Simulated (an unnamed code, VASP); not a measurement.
**SiW2 in VASP and in the unnamed code**

Contents of INCAR:

```
SYSTEM = SiW2
PREC = Accurate
ENCUT = 520
EDIFF = 1E-6
ISMEAR = 0
SIGMA = 0.1
LREAL = .FALSE.
LASPH = .TRUE.
NELM = 80
ALGO = Normal
ISIF = 2
LWAVE = .FALSE.
LCHARG = .FALSE.
GGA = PE
NBANDS = 23
```

KPOINTS

```
Automatic mesh
0
G
  6 6 4
  0 0 0
```

POSCAR

```
SiW2
1.0
    3.0814763500      0.0000000000      0.0000000000
   -1.5407381700      2.6686368000      0.0000000000
    0.0000000000      0.0000000000      6.4154633600
Si W
1 2
Direct
    0.0000000000      0.0000000000      0.0000000000
    0.0000000000      0.0000000000      0.6990243800
    0.0000000000      0.0000000000      0.3009756200
```

Input for the unnamed code:

```yaml
crystal:
  lattice:
    - [3.08147635, 0.0, 0.0]
    - [-1.54073817, 2.6686368, 0.0]
    - [0.0, 0.0, 6.41546336]
  atoms:
    - { symbol: Si, position: [0.0, 0.0, 0.0] }
    - { symbol: W, position: [0.0, 0.0, 0.69902438] }
    - { symbol: W, position: [0.0, 0.0, 0.30097562] }
basis:
  ecutwfc: 420
kpoints:
  mp_grid: { grid: [6, 6, 4] }
hamiltonian:
  xc: pbe
scf:
  occupations: { method: gaussian, width: 0.1 }
  lower_state_search: "off"
output:
  forces: true
  stress: true
  eigenvalues: true
```

Alike in both runs: task single point; functional PBE; k mesh 6 × 6 × 4; occupations gaussian, width 0.1 eV; no spin polarisation.

```csv
,VASP,unnamed code
version,VASP 6.6.1,unnamed code
potentials or method,"VASP PAW PBE potentials, release 64 (Si, W_sv)","scalar-relativistic, plane waves, PAW"
plane-wave cutoff (eV),520,420
valence electrons in the cell,32,32
```

```csv
,VASP,unnamed code,unnamed code less VASP
gap on the k mesh at the Fermi level (eV),none,none,-
rms of the force components (eV/Å),7.074,7.083,+0.0089
```

Atom by atom the forces differ by 0.009 eV/Å (rms over components). A gap of «none» marks a metal or a gap that the smearing closes.

The k mesh is coarse, so the values compare programs but aren't converged. Spin-orbit coupling is off throughout.

Cost of the runs:

|  | VASP | unnamed code |
| --- | --- | --- |
| wall time | not given | 0.78 s |
| run on | 1 core | 1 thread |
| processor | Intel Xeon 6975P-C (Granite Rapids) | Intel Xeon 6975P-C (Granite Rapids) |
| launch command | `mpirun -np 1 vasp_std > vasp.out` | `dft run input.yaml --threads 1 --pin off --max-ram 2560MiB --backend cpu --events-out ev --progress --plain --runs-dir out` |

Each time is that of a single run on a shared host, so it is rough. A time includes anything else that the run computed. The unnamed code was a development build. These times show the scale of the cost.
